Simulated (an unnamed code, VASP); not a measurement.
## Two plane-wave programs on Si

```
Si
1.0
     0.00000    2.71055    2.71055
     2.71055    0.00000    2.71055
     2.71055    2.71055    0.00000
Si
2
Direct
  0.00000 0.00000 0.00000
  0.25000 0.25000 0.25000
```

Alike in both runs: functional PBE; dispersion D3(BJ); k mesh 12 × 12 × 12; occupations gaussian, width 0.02 eV; no spin polarisation.

The unnamed code relaxed the structure, and its values are those at the end. VASP's run is a single point on that final structure, the one shown.

|  | VASP | unnamed code |
| --- | --- | --- |
| version | VASP 6.6.1 | unnamed code |
| potentials or method | VASP PAW PBE potentials, release 64 (Si) | scalar-relativistic, plane waves, PAW |
| plane-wave cutoff (eV) | 500 | 420 |
| valence electrons in the cell | 8 | 8 |

|  | VASP | unnamed code | unnamed code less VASP |
| --- | --- | --- | --- |
| gap on the k mesh at the Fermi level (eV) | 0.56 | 0.56 | -0.001 |
| least direct gap on the mesh (eV) | 2.57 | 2.56 | -0.005 |
| pressure (GPa) | -0.1 | 0.0 | +0.06 |

How long it took:

|  | unnamed code | VASP |
| --- | --- | --- |
| wall time | 2.6 s | not given |
| run on | 2 threads | 1 core |
| processor | AMD EPYC 7R43 (Zen 3) | Intel Xeon 8259CL |
| launch command | `dft run input.yaml --threads 2 --pin off --max-ram 5120MiB --backend cpu --events-out ev --progress --plain --runs-dir out` | `mpirun -np 1 vasp_std > vasp.out` |

Each run was timed once on a shared host, so it is rough. The unnamed code's time covers its whole relaxation, of 2 steps. The unnamed code was a development build.
